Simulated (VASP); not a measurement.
# C30O (a cell with a defect) in VASP: single point with PBEsol

Aim: the single point of C30O (a cell with a defect) with PBEsol.

All numbers are computed with VASP 6.6.1; they aren't measurements. Logs are shortened: lines on timing, memory, paths and dates and some standing lists are left out, and cuts for length are marked.

### Step 1. The cell of the first run

The cell holds a defect, 31 atoms: a = 7.108 Å, b = 7.108 Å, c = 3.554 Å, α = 90.00°, β = 90.00°, γ = 90.00°.

### Step 2. Single point, PBEsol, collinear spin

The input, INCAR:

```
  ALGO = Normal
  EDIFF = 1E-7
  ENCUT = 520
  GGA = PS
  ISIF = 2
  ISMEAR = -1
  ISPIN = 2
  LASPH = True
  LCHARG = False
  LORBIT = 11
  LREAL = Auto
  LWAVE = False
  MAGMOM = 0 0 0 0 0 0 0 0 0 0.429 0.429 0 0 0 0 0 0 0.429 0 0.429 0 0 0 0 0 0.429 0 0 0.429 0 0.429
  NBANDS = 88
  NELM = 150
  PREC = Accurate
  SIGMA = 0.05
```

The input, KPOINTS:

```
Automatic mesh
0
Gamma
  2 2 2
  0.5 0.5 0.5
```

The input, POSCAR:

```
C30O
1.0
    7.1076060000      0.0000000000      0.0000000000
    0.0000000000      7.1076060000      0.0000000000
    0.0000000000      0.0000000000      3.5538030000
C O
30 1
Direct
    0.9976750000      0.9953290000      0.9769850000
    0.9765400000      0.5025230000      0.0128520000
    0.5361250000      0.0377930000      0.0110820000
    0.1077410000      0.1070420000      0.2809630000
    0.1258130000      0.6128410000      0.2056090000
    0.6356340000      0.1334430000      0.2318900000
    0.2583920000      0.2621850000      0.9826510000
    0.2282130000      0.7265120000      0.0155160000
    0.7507390000      0.2302760000      0.9954020000
    0.7667220000      0.7635970000      0.0183850000
    0.3567190000      0.3983510000      0.2194330000
    0.3799510000      0.8777330000      0.2434310000
    0.8419410000      0.3359120000      0.2054820000
    0.8866680000      0.8669690000      0.2501040000
    0.2608440000      0.0271660000      0.4679780000
    0.2374130000      0.4869690000      0.4765340000
    0.7357290000      0.9981520000      0.5288520000
    0.7486860000      0.5254150000      0.5211680000
    0.3778100000      0.1323420000      0.7909900000
    0.3690830000      0.6085750000      0.7490030000
    0.8780790000      0.1448570000      0.7591330000
    0.8793910000      0.6321740000      0.7182040000
    0.9903850000      0.2725070000      0.5448100000
    0.0003780000      0.7366820000      0.4647760000
    0.5025660000      0.2411820000      0.5086560000
    0.5102690000      0.7564830000      0.4653700000
    0.1524140000      0.3629050000      0.7258660000
    0.0927550000      0.8864270000      0.7571890000
    0.6170490000      0.3529910000      0.7356990000
    0.6286000000      0.8780930000      0.7027430000
    0.5001210000      0.4796160000      0.9945330000
```

Potentials or basis: VASP PAW PBE potentials, release 64 (C, O).

Command:

```bash
$ cat potpaw_PBE.64/C/POTCAR potpaw_PBE.64/O/POTCAR > POTCAR
$ mpirun -np 1 vasp_std > vasp.out
```

OUTCAR:

```text
EDIFF = 1E-7
   ENCUT = 520
   GGA = PS
   ISIF = 2
   ISMEAR = -1
   ISPIN = 2
   LASPH = True
   LORBIT = 11
   LREAL = Auto
   NELM = 150
   PREC = Accurate

 ion  position               nearest neighbor table
   1  0.998  0.995  0.977-  28 1.29  14 1.55   4 1.55  21 1.57
   2  0.977  0.503  0.013-   5 1.49  22 1.56  13 1.67  27 1.89
   3  0.536  0.038  0.011-   6 1.26  19 1.53  30 1.71  12 1.79   9 2.05
   4  0.108  0.107  0.281-  15 1.40   1 1.55  23 1.72   7 1.87
   5  0.126  0.613  0.206-   8 1.28   2 1.49  16 1.54  24 1.55
   6  0.636  0.133  0.232-   3 1.26   9 1.36  25 1.56  17 1.60  13 2.06
   7  0.258  0.262  0.983-  27 1.38  19 1.43  11 1.46   4 1.87
   8  0.228  0.727  0.016-   5 1.28  20 1.61  12 1.72  28 1.75
   9  0.751  0.230  0.995-  13 1.24   6 1.36  21 1.38  29 1.59   3 2.05
  10  0.767  0.764  0.018-  14 1.39  22 1.63  30 1.70
  11  0.357  0.398  0.219-  16 1.40  31 1.42   7 1.46  25 1.84
  12  0.380  0.878  0.243-  26 1.49  15 1.58   8 1.72   3 1.79
  13  0.842  0.336  0.205-   9 1.24  23 1.66   2 1.67  18 1.87   6 2.06
  14  0.887  0.867  0.250-  10 1.39  24 1.45   1 1.55  17 1.73
  15  0.261  0.027  0.468-   4 1.40  12 1.58  19 1.60  28 1.87
  16  0.237  0.487  0.477-  27 1.39  11 1.40   5 1.54  20 1.60
  17  0.736  0.998  0.529-  30 1.30   6 1.60  21 1.67  14 1.73
  18  0.749  0.525  0.521-  22 1.39  29 1.72  13 1.87
  19  0.378  0.132  0.791-   7 1.43   3 1.53  25 1.55  15 1.60
  20  0.369  0.609  0.749-  31 1.57  16 1.60   8 1.61  26 1.77
  21  0.878  0.145  0.759-   9 1.38  23 1.43   1 1.57  17 1.67
  22  0.879  0.632  0.718-  18 1.39  24 1.45   2 1.56  10 1.63
  23  0.990  0.273  0.545-  21 1.43  27 1.47  13 1.66   4 1.72
  24  0.000  0.737  0.465-  14 1.45  22 1.45   5 1.55  28 1.63
  25  0.503  0.241  0.509-  29 1.39  19 1.55   6 1.56  11 1.84
  26  0.510  0.756  0.465-  30 1.47  12 1.49  20 1.77
  27  0.152  0.363  0.726-   7 1.38  16 1.39  23 1.47   2 1.89
  28  0.093  0.886  0.757-   1 1.29  24 1.63   8 1.75  15 1.87
  29  0.617  0.353  0.736-  25 1.39  31 1.53   9 1.59  18 1.72
  30  0.629  0.878  0.703-  17 1.30  26 1.47  10 1.70   3 1.71
  31  0.500  0.480  0.995-  11 1.42  29 1.53  20 1.57

  LATTYP: Found a simple tetragonal cell.
 ALAT       =     7.1076060000
 C/A-ratio  =     0.5000000000

  Lattice vectors:

 A1 = (   7.1076060000,   0.0000000000,   0.0000000000)
 A2 = (   0.0000000000,   7.1076060000,   0.0000000000)
 A3 = (   0.0000000000,   0.0000000000,   3.5538030000)

Analysis of symmetry for initial positions (statically):
=====================================================================
 Subroutine PRICEL returns:
 Original cell was already a primitive cell.

 Routine SETGRP: Setting up the symmetry group for a
 simple tetragonal supercell.

 Subroutine GETGRP returns: Found  1 space group operations
 (whereof  1 operations were pure point group operations)
 out of a pool of 16 trial point group operations.

The static configuration has the point symmetry C_1 .

Analysis of symmetry for dynamics (positions and initial velocities):
=====================================================================
 Subroutine PRICEL returns:
 Original cell was already a primitive cell.

 Routine SETGRP: Setting up the symmetry group for a
 simple tetragonal supercell.

 Subroutine GETGRP returns: Found  1 space group operations
 (whereof  1 operations were pure point group operations)
 out of a pool of 16 trial point group operations.

The dynamic configuration has the point symmetry C_1 .

Analysis of structural, dynamic, and magnetic symmetry:
=====================================================================
 Subroutine PRICEL returns:
 Original cell was already a primitive cell.

 Routine SETGRP: Setting up the symmetry group for a
 simple tetragonal supercell.

 Subroutine GETGRP returns: Found  1 space group operations
 (whereof  1 operations were pure point group operations)
 out of a pool of 16 trial point group operations.

The overall configuration has the point symmetry C_1 .

 Subroutine INISYM returns: Found  1 space group operations
 (whereof  1 operations are pure point group operations),
 and found     1 'primitive' translations

----------------------------------------------------------------------------------------

                                     Primitive cell

  volume of cell :     179.5312

  direct lattice vectors                    reciprocal lattice vectors
     7.107606000  0.000000000  0.000000000     0.140694349  0.000000000  0.000000000
[... 96 lines left out ...]

 Found      4 irreducible k-points:

 Following reciprocal coordinates:
            Coordinates               Weight
  0.250000  0.250000  0.250000      2.000000
 -0.250000  0.250000  0.250000      2.000000
 -0.250000 -0.250000  0.250000      2.000000
  0.250000 -0.250000  0.250000      2.000000
   k-points           NKPTS =      4   k-points in BZ     NKDIM =      4   number of bands    NBANDS=     88
   number of dos      NEDOS =    301   number of ions     NIONS =     31
   total plane-waves  NPLWV =  81648
   dimension x,y,z NGX =    54 NGY =   54 NGZ =   28
   dimension x,y,z NGXF=   108 NGYF=  108 NGZF=   56
   ions per type =              30   1
   NGX,Y,Z   is equivalent  to a cutoff of  12.63, 12.63, 13.10 a.u.
   NGXF,Y,Z  is equivalent  to a cutoff of  25.26, 25.26, 26.20 a.u.
 SYSTEM =  unknown system
   PREC   = accura    normal or accurate (medium, high low for compatibility)
   ISTART =      0    job   : 0-new  1-cont  2-samecut
   ICHARG =      2    charge: 1-file 2-atom 10-const
   ISPIN  =      2    spin polarized calculation?
   LNONCOLLINEAR =      F non collinear calculations
   LSORBIT =      F    spin-orbit coupling
   LASPH  =      T    aspherical Exc in radial PAW
   ENCUT  =  520.0 eV  38.22 Ry    6.18 a.u.  13.22 13.22  6.61*2*pi/ulx,y,z
   NELM   =    150;   NELMIN=  2; NELMDL= -5     # of ELM steps
   EDIFF  = 0.1E-06   stopping-criterion for ELM
   LREAL  =      T    real-space projection
   EDIFFG = 0.1E-05   stopping-criterion for IOM
   NSW    =      0    number of steps for IOM
   IBRION =     -1    ionic relax: 0-MD 1-quasi-New 2-CG
   NFREE  =      0    steps in history (QN), initial steepest desc. (CG)
   ISIF   =      2    stress and relaxation
   ISYM   =      2    0-nonsym 1-usesym 2-fastsym
   POTIM  = 0.5000    time-step for ionic-motion
   TEBEG  =    0.0;   TEEND  =   0.0 temperature during run
   PSTRESS=    0.0 pullay stress
   NELECT =     126.0000    total number of electrons
   NUPDOWN=      -1.0000    fix difference up-down
   EMIN   =  10.00;   EMAX   =-10.00  energy-range for DOS
   EFERMI =   0.00;   METHOD = LEGACY
   ISMEAR =    -1;   SIGMA  =   0.05  broadening in eV -4-tet -1-fermi 0-gaus
   EFERMI_NEDOS =   21; number of points for ismear=-14 and -15
   IALGO  =     38    algorithm
   IMIX   =      4    mixing-type and parameters
     AMIX     =   0.40;   BMIX     =  1.00
     AMIX_MAG =   1.60;   BMIX_MAG =  1.00
  volume/ion in A,a.u.               =       5.79        39.08
  Fermi-wavevector in a.u.,A,eV,Ry     =   1.454850  2.749269 28.797950  2.116590
  Thomas-Fermi vector in A             =   2.571953
   LORBIT       =     11    0 simple, 1 ext, 2 COOP (PROOUT), +10 PAW based schemes
   GGA     = PS    functional components
   LHFCALC =     F    Hartree Fock is set to
   AEXX    =    0.0000 exact exchange contribution
   IVDW    =     0    specifies the selected vdW correction
   LEPSILON=     F    determine dielectric tensor
   LRPA    =     F    only Hartree local field effects (RPA)
 spin polarized calculation
  energy-cutoff  :      520.00
  volume of cell :      179.53
 maximum number of plane-waves:      4833
 NGX is ok and might be reduce to    54

 number of electron     125.9999998 magnetization       1.9789442

 Free energy of the ion-electron system (eV)
  ---------------------------------------------------
  ext. energy  EPLUGINS =         0.00000000
  ---------------------------------------------------
  free energy    TOTEN  =      -261.86886809 eV

  energy without entropy =     -261.86400820  energy(sigma->0) =     -261.86643814

 E-fermi :  11.2132     XC(G=0): -13.3140

 val. band max:       11.0553385082   @ k =   0.2500   0.2500   0.2500
 cond. band min:      11.3972751823   @ k =   0.2500  -0.2500   0.2500
 fundamental gap:      0.3419366742
 Fermi energy:        11.2131913366

 spin component 1

 k-point     1 :       0.2500    0.2500    0.2500
  band No.  band energies     occupation
      1     -15.5667      1.00000
      2     -12.0415      1.00000
      3     -11.0950      1.00000
      4     -10.2217      1.00000
      5      -9.2478      1.00000
      6      -8.6212      1.00000
[... 301 lines left out ...]
     74      14.8049      0.00000
     75      15.1388      0.00000
 Fermi energy:        11.2131913366

 spin component 2

 k-point     1 :       0.2500    0.2500    0.2500
  band No.  band energies     occupation
      1     -15.5443      1.00000
      2     -11.9959      1.00000
      3     -11.0530      1.00000
      4     -10.1787      1.00000
      5      -9.1793      1.00000
      6      -8.5714      1.00000
[... 301 lines left out ...]
     74      14.8996      0.00000
     75      15.2129      0.00000
 [bands above 75 left out]

------------------------ aborting loop because EDIFF is reached ----------------------------------------

  FORCE on cell =-STRESS in cart. coord.  units (eV):
  Direction    XX          YY          ZZ          XY          YZ          ZX
  --------------------------------------------------------------------------------------
  -------------------------------------------------------------------------------------
  Total       36.1379910     35.2093556     37.5527258     17.1713573      5.8776112     -3.4816993
  in kB      322.5035855    314.2162341    335.1289979    153.2410670     52.4531285    -31.0714698
  external PRESSURE =     323.9496058 kB  Pullay stress =       0.0000000 kB

 VOLUME and BASIS-vectors are now :
 -----------------------------------------------------------------------------
  energy-cutoff  :      520.00
  volume of cell :      179.53
      direct lattice vectors                 reciprocal lattice vectors
     7.107606000  0.000000000  0.000000000     0.140694349  0.000000000  0.000000000
     0.000000000  7.107606000  0.000000000     0.000000000  0.140694349  0.000000000
     0.000000000  0.000000000  3.553803000     0.000000000  0.000000000  0.281388698

 POSITION                                       TOTAL-FORCE (eV/Angst)
 -----------------------------------------------------------------------------------
      7.09108      7.07441      3.47201        -3.508884      5.737266      7.582602
      6.94086      3.57174      0.04567         2.139807     -2.626141     -3.523010
      3.81057      0.26862      0.03938       -13.433496    -13.055879     -7.843055
      0.76578      0.76081      0.99849         1.739218      5.523914     -3.478316
      0.89423      4.35583      0.73069        -7.941572     -3.594479     10.048973
      4.51784      0.94846      0.82409         0.670931     -0.852386     10.600507
[... 23 lines left out ...]
      4.46784      6.24114      2.49741        -2.478295     -3.192573      8.484653
      3.55466      3.40892      3.53437        -2.044796      2.585892     -1.192210
 -----------------------------------------------------------------------------------
    total drift:                                0.003282      0.032783     -0.035534

  FREE ENERGIE OF THE ION-ELECTRON SYSTEM (eV)
  ---------------------------------------------------
  free  energy   TOTEN  =      -261.8688680857 eV

  energy  without entropy=     -261.8640081965  energy(sigma->0) =     -261.86643814

 total charge

# of ion       s       p       d       tot
------------------------------------------
    1        0.860   1.868   0.000   2.729
    2        0.840   1.596   0.000   2.436
    3        0.882   1.800   0.000   2.682
    4        0.852   1.639   0.000   2.491
    5        0.875   1.913   0.000   2.788
    6        0.885   2.006   0.000   2.892
[... 23 lines left out ...]
   30        0.853   1.793   0.000   2.647
   31        1.576   3.493   0.000   5.069
--------------------------------------------------
tot         27.200  56.048   0.000  83.248

 magnetization (x)

# of ion       s       p       d       tot
------------------------------------------
    1        0.005   0.023   0.000   0.028
    2        0.007   0.037   0.000   0.043
    3        0.006   0.043   0.000   0.049
    4        0.004   0.007   0.000   0.011
    5        0.002   0.005   0.000   0.006
    6        0.002   0.006   0.000   0.007
[... 23 lines left out ...]
   30       -0.001  -0.005   0.000  -0.006
   31       -0.000   0.007   0.000   0.007
--------------------------------------------------
tot          0.230   1.008   0.000   1.239
```

It took 4.3 min on 1 thread of Intel Xeon Platinum 8259CL at 2.50GHz (Skylake/Cascade Lake), shared host; peak memory 0.35 GiB.

What came out:

```yaml
Free_energy: -261.8689 eV
Pressure: 32.4 GPa
Largest_force: 24.566 eV/Å
Band_gap_on_the_k_mesh: 0.34 eV
Net_moment: 1.98 μB per cell
Site_moments: C +0.03, +0.04, +0.05, +0.01, +0.33, -0.00, +0.00, +0.02, -0.01, +0.24 (each value once); O +0.01 μB
Valence_electrons_inside_the_program's_atomic_spheres: C 2.73, 2.44, 2.68, 2.49, 2.79, 2.89, 2.72, 2.59, 3.03, 2.46, 2.58, 2.40, 2.62, 2.65, 2.51, 2.61, 2.39, 2.60, 2.32, 2.69, 2.66, 2.54, 2.63, 2.42, 2.57, 2.48 (each value once); O 5.07
```

Forces on the atoms (eV/Å):
```
C    -3.509   5.737   7.583
C     2.140  -2.626  -3.523
C   -13.433 -13.056  -7.843
C     1.739   5.524  -3.478
C    -7.942  -3.594  10.049
C     0.671  -0.852  10.601
C    -1.593  -1.813   2.937
C     9.111   8.854  -7.483
C    -5.460   1.350  -5.085
C    -2.942  -1.510  -5.754
C     4.529  -8.074   1.696
C    -0.338  -0.077   0.572
C    12.687  17.723  11.331
C    -3.410   2.568  -0.715
C    -0.465  -6.630   5.147
C     3.886   5.415   0.404
C     9.441   5.010  -7.646
C    -4.615  -6.993  -2.502
C     2.459  -0.826  -5.409
C     0.360   4.042  -3.077
C    -0.579  -7.551  -1.007
C    -0.804  -1.547   5.066
C    -0.002  -6.200  -6.549
C     1.496   4.036   2.998
C    -1.564   3.022  -2.745
C    -2.543  -0.542   3.592
C    -8.769   2.149   0.075
C    10.059  -8.414  -6.711
C     3.913   5.484   0.184
C    -2.478  -3.193   8.485
O    -2.045   2.586  -1.192
```

Stress tensor (GPa, compression positive):
```
32.25 15.32 -3.11
15.32 31.42  5.25
-3.11  5.25 33.51
```

Caveat: the k points lie up to 0.88 Å⁻¹ apart, too coarse for converged energies, forces and pressures; a moment this small can come from the mesh or the smearing; the PAW data sets were made with another functional, which shifts forces and pressure a little.
